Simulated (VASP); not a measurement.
# PtW12 in VASP: single point with LDA

Aim: the single point of PtW12 with LDA.

Everything below comes from runs of VASP 6.6.1. Logs are shortened: lines on timing, memory, paths and dates and some standing lists are left out, and cuts for length are marked.

## (1) The cell of the first run

The cell holds a slab with vacuum, 13 atoms: a = 5.432 Å, b = 5.432 Å, c = 19.790 Å, α = 90.00°, β = 90.00°, γ = 109.47°.

## (2) Single point, LDA

INCAR reads:

```
SYSTEM = PtW12
  PREC = Accurate
  ENCUT = 520
  EDIFF = 1E-6
  ISMEAR = 0
  SIGMA = 0.1
  LREAL = .FALSE.
  LASPH = .TRUE.
  NELM = 100
  ALGO = Normal
  ISIF = 2
  LWAVE = .FALSE.
  LCHARG = .FALSE.
  LDIPOL = .TRUE.
  IDIPOL = 3
  DIPOL = 0.5 0.5 0.328
  NBANDS = 101
```

KPOINTS reads:

```
regular mesh
0
G
  5 5 1
  0 0 0
```

POSCAR reads:

```
PtW12
1.0
    5.4319816376      0.0000000000      0.0000000000
   -1.8106605459      5.1213214017      0.0000000000
    0.0000000000      0.0000000000     19.7903917603
W Pt
12 1
Direct
    0.2500000000      0.2500000000      0.2021182829
    0.2500000000      0.7500000000      0.2021182829
    0.7500000000      0.2500000000      0.2021182829
    0.7500000000      0.7500000000      0.2021182829
    0.0000000000      0.0000000000      0.3105119034
    0.0000000000      0.5000000000      0.3105119034
    0.5000000000      0.0000000000      0.3105119034
    0.5000000000      0.5000000000      0.3105119034
    0.2500000000      0.2500000000      0.4189099367
    0.2500000000      0.7500000000      0.4189099367
    0.7500000000      0.2500000000      0.4189099367
    0.7500000000      0.7500000000      0.4189099367
    0.2500000000      0.3333333333      0.5318127477
```

Potentials or basis: VASP PAW LDA potentials, release 64 (W_sv, Pt).

On the command line:

```console
> cat potpaw_LDA.64/W_sv/POTCAR potpaw_LDA.64/Pt/POTCAR > POTCAR
> mpirun -np 1 vasp_std > vasp.out
```

OUTCAR:

```text
SYSTEM = PtW12
   PREC = Accurate
   ENCUT = 520
   EDIFF = 1E-6
   ISMEAR = 0
   LREAL = .FALSE.
   LASPH = .TRUE.
   NELM = 100
   ISIF = 2

 ion  position               nearest neighbor table
   1  0.250  0.250  0.202-   5 2.66   8 2.66   3 2.72   3 2.72   2 2.72   2 2.72   7 3.09   6 3.09
                             4 3.14   4 3.14
   2  0.250  0.750  0.202-   6 2.66   7 2.66   4 2.72   4 2.72   1 2.72   1 2.72   5 3.09   8 3.09
                             3 3.14   3 3.14
   3  0.750  0.250  0.202-   6 2.66   7 2.66   1 2.72   1 2.72   4 2.72   4 2.72   5 3.09   8 3.09
                             2 3.14   2 3.14
   4  0.750  0.750  0.202-   5 2.66   8 2.66   2 2.72   2 2.72   3 2.72   3 2.72   7 3.09   6 3.09
                             1 3.14   1 3.14
   5  0.000  0.000  0.311-   1 2.66   4 2.66   9 2.66  12 2.66   7 2.72   7 2.72   6 2.72   6 2.72
                             3 3.09   2 3.09  11 3.09  10 3.09   8 3.14   8 3.14
   6  0.000  0.500  0.311-   2 2.66   3 2.66  10 2.66  11 2.66   8 2.72   8 2.72   5 2.72   5 2.72
                             1 3.09   4 3.09   9 3.09  12 3.09   7 3.14   7 3.14
   7  0.500  0.000  0.311-   2 2.66   3 2.66  10 2.66  11 2.66   5 2.72   5 2.72   8 2.72   8 2.72
                             1 3.09   4 3.09   9 3.09  12 3.09   6 3.14   6 3.14
   8  0.500  0.500  0.311-   1 2.66   4 2.66   9 2.66  12 2.66   6 2.72   6 2.72   7 2.72   7 2.72
                             3 3.09   2 3.09  11 3.09  10 3.09   5 3.14   5 3.14
   9  0.250  0.250  0.419-  13 2.28   8 2.66   5 2.66  11 2.72  11 2.72  10 2.72  10 2.72   6 3.09
                             7 3.09  12 3.14  12 3.14
  10  0.250  0.750  0.419-   6 2.66   7 2.66  12 2.72  12 2.72   9 2.72   9 2.72   5 3.09   8 3.09
                            11 3.14  11 3.14  13 3.18
  11  0.750  0.250  0.419-   6 2.66   7 2.66   9 2.72   9 2.72  12 2.72  12 2.72   5 3.09   8 3.09
                            10 3.14  10 3.14  13 3.43
  12  0.750  0.750  0.419-   5 2.66   8 2.66  10 2.72  10 2.72  11 2.72  11 2.72   7 3.09   6 3.09
                             9 3.14   9 3.14
  13  0.250  0.333  0.532-   9 2.28  10 3.18  11 3.43

  LATTYP: Found a base centered orthorhombic cell.
 ALAT       =     6.2723121214
 B/A-ratio  =     1.4142135624
 C/A-ratio  =     3.1551988130

  Lattice vectors:

 A1 = (   5.4319816376,   0.0000000000,   0.0000000000)
 A2 = (  -1.8106605459,   5.1213214017,   0.0000000000)
 A3 = (   0.0000000000,   0.0000000000,  19.7903917603)

Analysis of symmetry for initial positions (statically):
=====================================================================
 Subroutine PRICEL returns:
 Original cell was already a primitive cell.

 Routine SETGRP: Setting up the symmetry group for a
 base centered orthorhombic supercell.

[... 151 lines left out ...]
  Thomas-Fermi vector in A             =   2.260280
   LORBIT       =      0    0 simple, 1 ext, 2 COOP (PROOUT), +10 PAW based schemes
   GGA     = CA    functional components
   LHFCALC =     F    Hartree Fock is set to
   AEXX    =    0.0000 exact exchange contribution
   IVDW    =     0    specifies the selected vdW correction
   LEPSILON=     F    determine dielectric tensor
   LRPA    =     F    only Hartree local field effects (RPA)
 non-spin polarized calculation
 Gauss-broadening in eV      SIGMA  =   0.10
  energy-cutoff  :      520.00
  volume of cell :      550.55
 maximum number of plane-waves:     14876
   NGX = 21   NGY = 21   NGZ = 73

 dipolmoment           0.000000      0.000000      2.765583 electrons x Angstroem

 number of electron     178.0000025 magnetization

 dipolmoment           0.000000      0.000000     -0.057207 electrons x Angstroem

 Free energy of the ion-electron system (eV)
  ---------------------------------------------------
  ext. energy  EPLUGINS =         0.00000000
  ---------------------------------------------------
  free energy    TOTEN  =      -162.44480476 eV

  energy without entropy =     -162.37603481  energy(sigma->0) =     -162.41041978

 E-fermi :   1.0950     XC(G=0):  -6.2853

 val. band max:        1.0797328638   @ k =   0.2000  -0.4000   0.0000
 cond. band min:       1.1038561118   @ k =  -0.2000   0.2000   0.0000
 fundamental gap:      0.0241232480
 Fermi energy:         1.0949799582

 k-point     1 :       0.0000    0.0000    0.0000
  band No.  band energies     occupation
      1     -72.5776      2.00000
      2     -72.4765      2.00000
      3     -72.4582      2.00000
      4     -72.4457      2.00000
      5     -72.4292      2.00000
      6     -72.4131      2.00000
[... 1341 lines left out ...]
    100       2.2907      0.00000
    101       2.3762      0.00000

------------------------ aborting loop because EDIFF is reached ----------------------------------------

 vacuum level on the upper side and lower side of the slab       (xc-potential included)        -0.363         0.026

  FORCE on cell =-STRESS in cart. coord.  units (eV):
  Direction    XX          YY          ZZ          XY          YZ          ZX
  --------------------------------------------------------------------------------------
  -------------------------------------------------------------------------------------
  Total      -12.6950580    -13.4318166      5.0706223     -1.8237996      2.4762438     -1.0075692
  in kB      -36.9445648    -39.0886454     14.7562882     -5.3075365      7.2062491     -2.9321807
  external PRESSURE =     -20.4256406 kB  Pullay stress =       0.0000000 kB

 VOLUME and BASIS-vectors are now :
 -----------------------------------------------------------------------------
  energy-cutoff  :      520.00
  volume of cell :      550.55
      direct lattice vectors                 reciprocal lattice vectors
     5.431981638  0.000000000  0.000000000     0.184094879  0.065087369  0.000000000
    -1.810660546  5.121321402  0.000000000     0.000000000  0.195262106  0.000000000
     0.000000000  0.000000000 19.790391760     0.000000000  0.000000000  0.050529571

 POSITION                                       TOTAL-FORCE (eV/Angst)
 -----------------------------------------------------------------------------------
      0.90533      1.28033      4.00000         0.018438     -0.026461     -0.067950
     -0.00000      3.84099      4.00000        -0.001739      0.042960     -0.185175
      3.62132      1.28033      4.00000        -0.019069     -0.025046     -0.194110
      2.71599      3.84099      4.00000         0.025832      0.047485      0.163728
      0.00000      0.00000      6.14515        -0.165865     -0.245086     -0.695155
     -0.90533      2.56066      6.14515         0.111124     -0.086281     -0.057650
      2.71599      0.00000      6.14515        -0.053565      0.037039     -0.239707
      1.81066      2.56066      6.14515         0.115397      0.180831     -0.586877
      0.90533      1.28033      8.29039         0.396431     -0.929079     -0.322045
     -0.00000      3.84099      8.29039        -0.116091     -0.116449      1.121401
      3.62132      1.28033      8.29039        -0.047380      0.095462      0.813867
      2.71599      3.84099      8.29039         0.135416     -0.049198     -0.028251
      0.75444      1.70711     10.52478        -0.398928      1.073824      0.277922
 -----------------------------------------------------------------------------------
    total drift:                                0.000092     -0.000170     -0.000658

  FREE ENERGIE OF THE ION-ELECTRON SYSTEM (eV)
  ---------------------------------------------------
  free  energy   TOTEN  =      -162.4448047572 eV

  energy  without entropy=     -162.3760348068  energy(sigma->0) =     -162.41041978

 vacuum level on the upper side and lower side of the slab         5.728         6.141
```

OSZICAR:

```text
N       E                     dE             d eps       ncg     rms          rms(c)
DAV:   1     0.230174667449E+04    0.23017E+04   -0.10998E+05  3290   0.171E+03
DAV:   2    -0.532827305962E+02   -0.23550E+04   -0.23163E+04  2907   0.535E+02
DAV:   3    -0.166991705653E+03   -0.11371E+03   -0.10979E+03  3311   0.113E+02
[... 27 lines left out ...]
DAV:  31    -0.162444794447E+03   -0.23914E-04   -0.14375E-05  2580   0.139E-02    0.573E-03
DAV:  32    -0.162444798720E+03   -0.42733E-05   -0.13807E-06  1956   0.533E-03    0.289E-03
DAV:  33    -0.162444802622E+03   -0.39015E-05   -0.14645E-06  1924   0.504E-03    0.156E-03
DAV:  34    -0.162444803781E+03   -0.11593E-05   -0.17258E-07  1564   0.131E-03    0.136E-03
DAV:  35    -0.162444804757E+03   -0.97605E-06   -0.99889E-08  1564   0.155E-03
   1 F= -.16244480E+03 E0= -.16241042E+03  d E =-.687700E-01
```

stdout:

```text
POSCAR found type information on POSCAR W Pt
 POSCAR found :  2 types and      13 ions
 scaLAPACK will be used
 LDA part: xc-table for (Slater(with rela. corr.)+CA(PZ))
 , standard interpolation
 POSCAR, INCAR and KPOINTS ok, starting setup
 FFT: planning ... GRIDC
 FFT: planning ... GRID_SOFT
 FFT: planning ... GRID
 WAVECAR not read
 entering main loop
```

Run time: 44 min. Hardware: 1 thread of Intel Xeon Platinum 8488C (Sapphire Rapids), shared host; peak memory 0.72 GiB.

What came out:

```yaml
Free_energy: -162.4448 eV
Largest_force: 1.179 eV/Å
Band_gap_on_the_k_mesh: zero (bands 89 and 90 overlap by 1.33 eV)
```

Forces on the atoms (eV/Å):
```
W    0.018 -0.026 -0.068
W   -0.002  0.043 -0.185
W   -0.019 -0.025 -0.194
W    0.026  0.047  0.164
W   -0.166 -0.245 -0.695
W    0.111 -0.086 -0.058
W   -0.054  0.037 -0.240
W    0.115  0.181 -0.587
W    0.396 -0.929 -0.322
W   -0.116 -0.116  1.121
W   -0.047  0.095  0.814
W    0.135 -0.049 -0.028
Pt  -0.399  1.074  0.278
```

Caveat: spin-orbit coupling is left out, which moves the levels of the heavy elements.

The gap in the log of VASP goes by the Fermi energy; the results here count the filled bands.